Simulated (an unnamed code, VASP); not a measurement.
**Pb in VASP and in the unnamed code**

```xyz
2
Lattice="3.6101 0.0000 0.0000 -1.8050 3.1264 0.0000 0.0000 0.0000 5.9209" Properties=species:S:1:pos:R:3 pbc="T T T"
Pb    0.0000    2.0843    1.4802
Pb    1.8050    1.0421    4.4407
```

Alike in both runs: task single point; functional PBEsol; k mesh 12 × 12 × 6; occupations fermi-dirac, width 0.1 eV; no spin polarisation.

|  | VASP | unnamed code |
| --- | --- | --- |
| version | VASP 6.6.1 | unnamed code |
| potentials or method | VASP PAW PBE potentials, release 64 (Pb_d) | plane waves (420 eV) with PAW, scalar-relativistic |
| plane-wave cutoff (eV) | 520 | 420 |
| valence electrons in the cell | 28 | 28 |

VASP gave:

* pressure (GPa): -4.2
* traceless stress, the component that is largest in VASP (GPa): 0.19

**Question.** Which values does the unnamed code return?

**Answer.** Pressure (GPa): -4.1; traceless stress, the component that is largest in VASP (GPa): 0.19.

VASP's potentials were made for PBE, not for PBEsol, and the unnamed code warns of the same on its side.

Neither program's run includes spin-orbit coupling.
